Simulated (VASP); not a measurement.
## Zr3CN3: relaxation of cell and atoms with PBE

Zr3CN3:

```
Zr C N
1.0
     4.62656    0.00000    0.00000
     0.00000    4.62656    0.00000
     0.00000    0.00000    4.62656
Zr C N
3 1 3
Direct
  0.50000 0.00000 0.00000
  0.00000 0.50000 0.00000
  0.00000 0.00000 0.50000
  0.00000 0.00000 0.00000
  0.00000 0.50000 0.50000
  0.50000 0.00000 0.50000
  0.50000 0.50000 0.00000
```

The cell was generated, and may not be a known phase.

| Item | Value |
| --- | --- |
| Program | VASP 6.6.1 |
| Task | relaxation of cell and atoms |
| Functional | PBE |
| Potentials or basis | VASP PAW PBE potentials, release 64 (Zr_sv, C, N) |
| Cutoff | 600 eV |
| k mesh | 4 × 4 × 4 |
| Occupations | gaussian, width 0.1 eV |
| Spin | no spin polarisation |
| Dipole correction | no |
| Further INCAR settings | ALGO = Normal; EDIFF = 1e-07; IBRION = 2; EDIFFG = -0.04; NSW = 90; ISIF = 3 |

```
Relaxed volume                        : 13.47 Å³/atom
Relaxed cell                          : a = 4.552 Å, b = 4.552 Å, c = 4.552 Å, α = 90.00°, β = 90.00°, γ = 90.00°
Space group after relaxing (to 0.1 Å) : Pm-3m (No. 221)
Energy gained by relaxing             : 20.9 meV/atom
Ionic steps                           : 3
Pressure after relaxing               : -0.2 GPa
Band gap on the k mesh                : zero (an odd number of electrons rules out a gap without spin polarisation)
```

The path:
```csv
step,energy change (eV),largest force (eV/Å),pressure (GPa),volume (Å³)
1,0.0000,0.0000,-9.34,99.03
2,0.1877,0.0000,17.37,87.68
3,-0.1461,0.0000,-0.20,94.32
```

Final structure:
```
Zr C N
1.0
     4.55193    0.00000    0.00000
     0.00000    4.55193    0.00000
     0.00000    0.00000    4.55193
Zr C N
3 1 3
Direct
  0.50000 0.00000 0.00000
  0.00000 0.50000 0.00000
  0.00000 0.00000 0.50000
  0.00000 0.00000 0.00000
  0.00000 0.50000 0.50000
  0.50000 0.00000 0.50000
  0.50000 0.50000 0.00000
```

Levels at points of the mesh, in eV from the Fermi level:
```csv
k point,band 23,band 24,band 25,band 26,band 27,band 28,band 29,band 30,band 31,band 32
"(0.00, 0.00, 0.00)",-0.50,-0.50,-0.50,0.01,0.01,0.01,0.57,0.57,0.57,3.42
"(0.50, 0.00, 0.00)",-1.58,-0.76,-0.60,-0.60,-0.27,-0.27,-0.23,2.62,3.46,3.46
"(0.50, 0.50, 0.00)",-2.74,-2.08,-1.92,-1.59,-1.59,0.58,3.77,3.78,3.78,4.44
"(0.50, 0.50, 0.50)",-3.39,-2.76,-2.76,-2.76,0.03,0.03,5.07,5.07,5.07,5.56
```

It took 3.6 min on 1 thread of Intel(R) Xeon(R) Processor (Emerald Rapids), with other jobs on the host, peak memory 0.27 GiB.

Caveat: an odd number of electrons without spin polarisation forces a metal; a magnetic or distorted state may lie lower.
